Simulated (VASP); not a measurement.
# YSe (Immm) in VASP: notebook

YSe is run at these levels: LDA; tasks: single point.

Everything below comes from runs of VASP 6.6.1. Logs are shortened: lines on timing, memory, paths and dates and some standing lists are left out, and cuts for length are marked.

## 1. The cell of the first run

The structure is orthorhombic, space group Immm (No. 71). Conventional cell: a = 4.035 Å, b = 4.096 Å, c = 5.750 Å, α = 90.00°, β = 90.00°, γ = 90.00°. Within 3.8 Å of Y (site symmetry mmm) lie 6 Se at 2.88 Å. Within 3.8 Å of Se (site symmetry mmm) lie 6 Y at 2.88 Å.

## 2. Single point, LDA (strain +0.0150 x Voigt [0, 0, 0, 1, 0, 0])

The input, INCAR:

```
PREC = Accurate
ENCUT = 520
EDIFF = 1E-6
ISMEAR = 0
SIGMA = 0.15
LREAL = False
LASPH = True
NELM = 80
ALGO = Fast
ISIF = 2
LWAVE = False
LCHARG = False
GGA = CA
NBANDS = 16
```

The input, KPOINTS:

```
Automatic mesh
0
Gamma
  14 14 14
```

The input, POSCAR:

```
YSe
1.0
    0.0000000000      2.8965625000      2.8965625000
    2.8750000000      0.0215625000      2.8750000000
    2.8750000000      2.8750000000      0.0215625000
Y Se
1 1
Direct
    0.0000000000      0.0000000000      0.0000000000
    0.5000000000      0.5000000000      0.5000000000
```

Potentials or basis: VASP PAW LDA potentials, release 64 (Y_sv, Se).

On the command line:

```bash
$ cat potpaw_LDA.64/Y_sv/POTCAR potpaw_LDA.64/Se/POTCAR > POTCAR
$ mpirun -np 1 vasp_std > vasp.out
```

OUTCAR:

```text
PREC = Accurate
   ENCUT = 520
   EDIFF = 1E-6
   ISMEAR = 0
   LREAL = False
   LASPH = True
   NELM = 80
   ISIF = 2
   GGA = CA

 ion  position               nearest neighbor table
   1  0.000  0.000  0.000-   2 2.88   2 2.88   2 2.88   2 2.88   2 2.88   2 2.88
   2  0.500  0.500  0.500-   1 2.88   1 2.88   1 2.88   1 2.88   1 2.88   1 2.88

  LATTYP: Found a body centered orthorhombic cell.
 ALAT       =     4.0353700119
 B/A-ratio  =     1.0151133501
 C/A-ratio  =     1.4249003147

  Lattice vectors:

 A1 = (  -2.8750000000,   2.8750000000,   0.0215625000)
 A2 = (  -2.8750000000,  -2.8750000000,  -0.0215625000)
 A3 = (   2.8750000000,   0.0215625000,   2.8750000000)

Analysis of symmetry for initial positions (statically):
=====================================================================
 Subroutine PRICEL returns:
 Original cell was already a primitive cell.

 Routine SETGRP: Setting up the symmetry group for a
 body centered orthorhombic supercell.

 Subroutine GETGRP returns: Found  8 space group operations
 (whereof  8 operations were pure point group operations)
 out of a pool of  8 trial point group operations.

The static configuration has the point symmetry D_2h.

Analysis of symmetry for dynamics (positions and initial velocities):
=====================================================================
 Subroutine PRICEL returns:
 Original cell was already a primitive cell.

 Routine SETGRP: Setting up the symmetry group for a
 body centered orthorhombic supercell.

 Subroutine GETGRP returns: Found  8 space group operations
 (whereof  8 operations were pure point group operations)
 out of a pool of  8 trial point group operations.

The dynamic configuration has the point symmetry D_2h.

 Subroutine INISYM returns: Found  8 space group operations
 (whereof  8 operations are pure point group operations),
 and found     1 'primitive' translations

----------------------------------------------------------------------------------------

                                     Primitive cell

  volume of cell :      47.5247

  direct lattice vectors                    reciprocal lattice vectors
     0.000000000  2.896562500  2.896562500    -0.173913043  0.172618405  0.172618405
     2.875000000  0.021562500  2.875000000     0.173913043 -0.175227248  0.175227248
     2.875000000  2.875000000  0.021562500     0.173913043  0.175227248 -0.175227248

  length of vectors
     4.096357972  4.065921168  4.065921168     0.299733172  0.302745642  0.302745642

  position of ions in fractional coordinates (direct lattice)
     0.000000000  0.000000000  0.000000000
     0.500000000  0.500000000  0.500000000

  ion indices of the primitive-cell ions
   primitive index   ion index
                 1           1
                 2           2

----------------------------------------------------------------------------------------

 KPOINTS: Automatic mesh

Automatic generation of k-mesh.
 Grid dimensions read from file:
 generate k-points for:   14   14   14

 Generating k-lattice:

  Cartesian coordinates                     Fractional coordinates (reciprocal lattice)
    -0.012422360  0.012329886  0.012329886     0.071428571  0.000000000 -0.000000000
     0.012422360 -0.012516232  0.012516232     0.000000000  0.071428571  0.000000000
     0.012422360  0.012516232 -0.012516232     0.000000000  0.000000000  0.071428571

  Length of vectors
     0.021409512  0.021624689  0.021624689

  Shift w.r.t. Gamma in fractional coordinates (k-lattice)
     0.000000000  0.000000000  0.000000000

 Subroutine IBZKPT returns following result:
 ===========================================

 Found    428 irreducible k-points:

 Following reciprocal coordinates:
            Coordinates               Weight
  0.000000  0.000000  0.000000      1.000000
  0.071429 -0.000000  0.000000      4.000000
  0.142857  0.000000  0.000000      4.000000
  0.214286 -0.000000  0.000000      4.000000
  0.285714  0.000000  0.000000      4.000000
  0.357143  0.000000  0.000000      4.000000
[... 16 lines left out ...]
  0.000000  0.142857  0.000000      4.000000
  0.071429  0.142857  0.000000      8.000000
 [... further k-points ...]
   k-points           NKPTS =    428   k-points in BZ     NKDIM =    428   number of bands    NBANDS=     16
   number of dos      NEDOS =    301   number of ions     NIONS =      2
   total plane-waves  NPLWV =  27000
   dimension x,y,z NGX =    30 NGY =   30 NGZ =   30
   dimension x,y,z NGXF=    60 NGYF=   60 NGZF=   60
   ions per type =               1   1
   NGX,Y,Z   is equivalent  to a cutoff of  12.18, 12.27, 12.27 a.u.
   NGXF,Y,Z  is equivalent  to a cutoff of  24.35, 24.53, 24.53 a.u.
 SYSTEM =  unknown system
   PREC   = accura    normal or accurate (medium, high low for compatibility)
   ISTART =      0    job   : 0-new  1-cont  2-samecut
   ICHARG =      2    charge: 1-file 2-atom 10-const
   ISPIN  =      1    spin polarized calculation?
   LNONCOLLINEAR =      F non collinear calculations
   LSORBIT =      F    spin-orbit coupling
   LASPH  =      T    aspherical Exc in radial PAW
   ENCUT  =  520.0 eV  38.22 Ry    6.18 a.u.   7.62  7.56  7.56*2*pi/ulx,y,z
   NELM   =     80;   NELMIN=  2; NELMDL= -5     # of ELM steps
   EDIFF  = 0.1E-05   stopping-criterion for ELM
   LREAL  =      F    real-space projection
   EDIFFG = 0.1E-04   stopping-criterion for IOM
   NSW    =      0    number of steps for IOM
   IBRION =     -1    ionic relax: 0-MD 1-quasi-New 2-CG
   NFREE  =      0    steps in history (QN), initial steepest desc. (CG)
   ISIF   =      2    stress and relaxation
   ISYM   =      2    0-nonsym 1-usesym 2-fastsym
   POTIM  = 0.5000    time-step for ionic-motion
   TEBEG  =    0.0;   TEEND  =   0.0 temperature during run
   PSTRESS=    0.0 pullay stress
   NELECT =      17.0000    total number of electrons
   NUPDOWN=      -1.0000    fix difference up-down
   EMIN   =  10.00;   EMAX   =-10.00  energy-range for DOS
   EFERMI =   0.00;   METHOD = LEGACY
   ISMEAR =     0;   SIGMA  =   0.15  broadening in eV -4-tet -1-fermi 0-gaus
   EFERMI_NEDOS =   21; number of points for ismear=-14 and -15
   IALGO  =     68    algorithm
   IMIX   =      4    mixing-type and parameters
     AMIX     =   0.40;   BMIX     =  1.00
     AMIX_MAG =   1.60;   BMIX_MAG =  1.00
  volume/ion in A,a.u.               =      23.76       160.36
  Fermi-wavevector in a.u.,A,eV,Ry     =   1.162121  2.196091 18.375018  1.350526
  Thomas-Fermi vector in A             =   2.298686
   LORBIT       =      0    0 simple, 1 ext, 2 COOP (PROOUT), +10 PAW based schemes
   GGA     = CA    functional components
   LHFCALC =     F    Hartree Fock is set to
   AEXX    =    0.0000 exact exchange contribution
   IVDW    =     0    specifies the selected vdW correction
   LEPSILON=     F    determine dielectric tensor
   LRPA    =     F    only Hartree local field effects (RPA)
 non-spin polarized calculation
 RMM-DIIS sequential band-by-band and
 Gauss-broadening in eV      SIGMA  =   0.15
  energy-cutoff  :      520.00
  volume of cell :       47.52
 maximum number of plane-waves:      1300
   NGX = 15   NGY = 15   NGZ = 15

 number of electron      16.9999998 magnetization

 Free energy of the ion-electron system (eV)
  ---------------------------------------------------
  ext. energy  EPLUGINS =         0.00000000
  ---------------------------------------------------
  free energy    TOTEN  =       -14.90380997 eV

  energy without entropy =      -14.89104848  energy(sigma->0) =      -14.89742923

 E-fermi :   5.8620     XC(G=0): -10.4145

 val. band max:        5.8617983426   @ k =  -0.2143   0.2857   0.1429
 cond. band min:       5.8628301269   @ k =   0.2857   0.0714   0.0000
 fundamental gap:      0.0010317842
 Fermi energy:         5.8620455637

 k-point     1 :       0.0000    0.0000    0.0000
  band No.  band energies     occupation
      1     -37.5504      2.00000
      2     -17.6431      2.00000
      3     -17.6388      2.00000
      4     -17.6341      2.00000
      5      -9.2401      2.00000
      6       2.8596      2.00000
[... 8 lines left out ...]
     15      12.0875      0.00000
     16      17.8679      0.00000

 k-point     2 :       0.0714   -0.0000    0.0000
  band No.  band energies     occupation
      1     -37.5497      2.00000
      2     -17.6565      2.00000
      3     -17.6408      2.00000
      4     -17.6350      2.00000
      5      -9.1937      2.00000
      6       2.5081      2.00000
[... 8 lines left out ...]
     15      12.2880      0.00000
     16      17.0330      0.00000

 k-point     3 :       0.1429    0.0000    0.0000
  band No.  band energies     occupation
      1     -37.5475      2.00000
      2     -17.6967      2.00000
      3     -17.6432      2.00000
      4     -17.6376      2.00000
      5      -9.0617      2.00000
      6       1.7433      2.00000
[... 8 lines left out ...]
     15      12.8021      0.00000
     16      15.8305      0.00000

 k-point     4 :       0.2143   -0.0000    0.0000
  band No.  band energies     occupation
      1     -37.5444      2.00000
      2     -17.7539      2.00000
      3     -17.6463      2.00000
      4     -17.6413      2.00000
      5      -8.8649      2.00000
      6       0.9174      2.00000
[... 8 lines left out ...]
     15      13.1717      0.00000
     16      15.2269      0.00000
[... 324 lines left out ...]
 k-point    22 :      -0.0714    0.0714    0.0000
  band No.  band energies     occupation
      1     -37.5484      2.00000
      2     -17.6739      2.00000
      3     -17.6472      2.00000
      4     -17.6376      2.00000
      5      -9.1193      2.00000
      6       2.0296      2.00000
[... 8 lines left out ...]
     15      12.6140      0.00000
     16      16.1729      0.00000

 k-point    23 :       0.0000    0.1429    0.0000
  band No.  band energies     occupation
      1     -37.5474      2.00000
      2     -17.6919      2.00000
      3     -17.6464      2.00000
      4     -17.6410      2.00000
      5      -9.0590      2.00000
      6       1.7896      2.00000
[... 8 lines left out ...]
     15      12.8501      0.00000
     16      15.9319      0.00000

 k-point    24 :       0.0714    0.1429    0.0000
  band No.  band energies     occupation
      1     -37.5476      2.00000
      2     -17.6807      2.00000
      3     -17.6483      2.00000
      4     -17.6452      2.00000
      5      -9.0781      2.00000
      6       1.7303      2.00000
[... 8 lines left out ...]
     15      12.8118      0.00000
     16      16.0495      0.00000

 [... further k-points ...]

------------------------ aborting loop because EDIFF is reached ----------------------------------------

  FORCE on cell =-STRESS in cart. coord.  units (eV):
  Direction    XX          YY          ZZ          XY          YZ          ZX
  --------------------------------------------------------------------------------------
  -------------------------------------------------------------------------------------
  Total       -1.3382315     -1.3371591     -1.3371591     -0.0000000     -0.0626723     -0.0000000
  in kB      -45.1151810    -45.0790305    -45.0790305     -0.0000000     -2.1128435     -0.0000000
  external PRESSURE =     -45.0910807 kB  Pullay stress =       0.0000000 kB

 VOLUME and BASIS-vectors are now :
 -----------------------------------------------------------------------------
  energy-cutoff  :      520.00
  volume of cell :       47.52
      direct lattice vectors                 reciprocal lattice vectors
     0.000000000  2.896562500  2.896562500    -0.173913043  0.172618405  0.172618405
     2.875000000  0.021562500  2.875000000     0.173913043 -0.175227248  0.175227248
     2.875000000  2.875000000  0.021562500     0.173913043  0.175227248 -0.175227248

 POSITION                                       TOTAL-FORCE (eV/Angst)
 -----------------------------------------------------------------------------------
      0.00000      0.00000      0.00000        -0.000000     -0.000000     -0.000000
      2.87500      2.89656      2.89656         0.000000      0.000000      0.000000
 -----------------------------------------------------------------------------------
    total drift:                               -0.000000      0.000000      0.000000

  FREE ENERGIE OF THE ION-ELECTRON SYSTEM (eV)
  ---------------------------------------------------
  free  energy   TOTEN  =       -14.9038099739 eV

  energy  without entropy=      -14.8910484781  energy(sigma->0) =      -14.89742923
```

Run time: 3.3 min. Hardware: 1 thread of Oxide Virtual Turin-like, shared host; peak memory 0.44 GiB.

What came out:

```
Free energy            : -14.9038 eV
Pressure               : -4.5 GPa
Band gap on the k mesh : zero (an odd number of electrons rules out a gap without spin polarisation)
```

Stress tensor (GPa, compression positive):
```
-4.51  0.00  0.00
 0.00 -4.51 -0.21
 0.00 -0.21 -4.51
```

Levels at points of the mesh, in eV from the Fermi level:
```csv
k point,band 6,band 7,band 8,band 9,band 10,band 11,band 12,band 13
"(0.00, 0.00, 0.00)",-3.00,-2.97,-2.93,-0.29,-0.23,-0.15,0.55,0.55
"(0.50, 0.00, 0.00)",-6.80,-4.81,-4.75,1.76,2.13,2.26,2.32,5.57
"(0.00, 0.50, 0.00)",-6.79,-4.87,-4.81,1.72,2.20,2.24,2.39,5.51
"(0.50, 0.50, 0.00)",-5.38,-3.82,-3.82,-2.12,1.63,2.34,3.10,3.11
"(0.00, 0.50, 0.50)",-5.38,-3.88,-3.77,-2.12,1.63,2.35,3.10,3.10
```

Caveat: the cell differs from its parent crystal (strain +0.0150 x Voigt [0, 0, 0, 1, 0, 0]); the cell stands under tension; an odd number of electrons without spin polarisation forces a metal; a magnetic or distorted state may lie lower.

(Part 1 of 2 ends here.)
